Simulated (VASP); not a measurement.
A run of VASP 6.6.1:

The input INCAR:

```
SYSTEM = Be3CdO4
PREC = Accurate
ENCUT = 600
EDIFF = 1E-6
ISMEAR = 0
SIGMA = 0.15
LREAL = .False.
LASPH = .True.
NELM = 120
ALGO = Normal
ISIF = 2
LWAVE = .False.
LCHARG = .False.
GGA = PE
NBANDS = 31
GGA_COMPAT = .False.
```

The input KPOINTS:

```
regular mesh
0
Gamma
  4 4 4
  0 0 0
```

Contents of POSCAR:

```
Be3CdO4
1.0
   -2.3260248946      2.3260248946      3.4813795707
    2.3260248946     -2.3260248946      3.4813795707
    2.3260248946      2.3260248946     -3.4813795707
Be Cd O
3 1 4
Direct
    0.5000000000      0.5000000000      0.0000000000
    0.7500000000      0.2500000000      0.5000000000
    0.2500000000      0.7500000000      0.5000000000
    0.0000000000      0.0000000000      0.0000000000
    0.0000000000      0.5000000000      0.5000000000
    0.5000000000      0.0000000000      0.5000000000
    0.2900332529      0.2900332529      0.0000000000
    0.7099667471      0.7099667471      0.0000000000
```

Potentials or basis: VASP PAW PBE potentials, release 64 (Be, Cd, O).

Run with:

```bash
$ cat potpaw_PBE.64/Be/POTCAR potpaw_PBE.64/Cd/POTCAR potpaw_PBE.64/O/POTCAR > POTCAR
$ mpirun -np 1 vasp_std > vasp.out
```

Hardware: 1 thread of Intel Xeon 8481C, with other jobs on the host.

Estimate the wall time of this run.

Run time: 41 s on 1 thread of Intel Xeon 8481C, with other jobs on the host, peak memory 0.25 GiB. Counts: scf iterations 14, k points 13.
